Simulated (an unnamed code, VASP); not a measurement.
# Zn4S3O in VASP and in the unnamed code

INCAR

```
PREC = Accurate ; ENCUT = 600
EDIFF = 1E-7 ; ISMEAR = 0
SIGMA = 0.1 ; LREAL = F
LASPH = T ; NELM = 120
ALGO = Normal ; ISIF = 3
LWAVE = F ; LCHARG = F
GGA = PE ; IBRION = 2
NSW = 80 ; EDIFFG = -0.025
GGA_COMPAT = F ; NELMIN = 4
```

File KPOINTS:

```
regular mesh
0
Gamma
  4 4 2
```

File POSCAR:

```
Zn4S3O
1.0
    3.6825861177      0.0105310386     -0.0006617731
    0.0105310386      3.6359592709     -0.0167853313
   -0.0018212468     -0.0461944333     10.2977859232
Zn S O
4 3 1
Direct
    0.5230422356      0.9966484581      0.5760569919
   -0.0276835750      0.5286199840      0.8738482744
    0.4741801345     -0.0001886532      0.1308158443
   -0.0156276689      0.5146344119      0.4189450855
   -0.0157434908      0.9758602296      0.7240088327
    0.5298379624      0.5217826615      0.0032788977
    0.0093800863      0.9876769669      0.2754088248
    0.5226143159      0.4749659412      0.4976372485
```

Input for the unnamed code:

```yaml
crystal:
  lattice:
    - [3.6825861177, 0.0105310386, -0.0006617731]
    - [0.0105310386, 3.6359592709, -0.0167853313]
    - [-0.0018212468, -0.0461944333, 10.2977859232]
  atoms:
    - { symbol: Zn, position: [0.5230422356, 0.9966484581, 0.5760569919] }
    - { symbol: Zn, position: [-0.027683575, 0.528619984, 0.8738482744] }
    - { symbol: Zn, position: [0.4741801345, -0.0001886532, 0.1308158443] }
    - { symbol: Zn, position: [-0.0156276689, 0.5146344119, 0.4189450855] }
    - { symbol: S, position: [-0.0157434908, 0.9758602296, 0.7240088327] }
    - { symbol: S, position: [0.5298379624, 0.5217826615, 0.0032788977] }
    - { symbol: S, position: [0.0093800863, 0.9876769669, 0.2754088248] }
    - { symbol: O, position: [0.5226143159, 0.4749659412, 0.4976372485] }
basis:
  ecutwfc: 420
kpoints:
  mp_grid: { grid: [4, 4, 2] }
hamiltonian:
  xc: pbe
scf:
  occupations: { method: gaussian, width: 0.1 }
  lower_state_search: "off"
output:
  forces: true
  stress: true
  eigenvalues: true
relax:
  adjacent_minimum: "off"
  f_tol: 0.025
  max_steps: 60
  cell: { stress_tol: 0.25 }
```

Change from the starting cell: cell x1, atoms moved at random (sigma 0.1 Å) and cell strained at random (1.5 %), then relaxed without symmetry.

Alike in both runs: task relaxation of cell and atoms; functional PBE; k mesh 4 × 4 × 2; occupations gaussian, width 0.1 eV; no spin polarisation.

|  | VASP | unnamed code |
| --- | --- | --- |
| version | VASP 6.6.1 | unnamed code |
| potentials or method | VASP PAW PBE potentials, release 64 (Zn, S, O) | scalar-relativistic, plane waves, PAW |
| plane-wave cutoff (eV) | 600 | 420 |
| valence electrons in the cell | 72 | 72 |

```tsv
	VASP	unnamed code	unnamed code less VASP
gap on the k mesh at the Fermi level, each at its own relaxed structure (eV)	1.36	1.36	+0.003
relaxed volume (Å³/atom)	17.95	17.88	-0.063
relaxed length of the cell vector where the two differ most in proportion (Å)	10.242	10.228	-0.0144
```

The k mesh is coarse, so the values compare programs but aren't converged.

Time and hardware:

|  | VASP | unnamed code |
| --- | --- | --- |
| wall time | not given | 19 s |
| run on | 1 core | 1 thread |
| processor | virtual AMD Turin | AMD EPYC 9R45 (Zen 5) |
| launch command | `mpirun -np 1 vasp_std > vasp.out` | `dft run input.yaml --threads 1 --pin off --max-ram 2560MiB --backend cpu --events-out ev --progress --plain --runs-dir out` |

Each time is that of a single run on a shared host, so it is rough. The unnamed code's time covers its whole relaxation, of 5 steps. The unnamed code was a development build. These times show the scale of the cost.
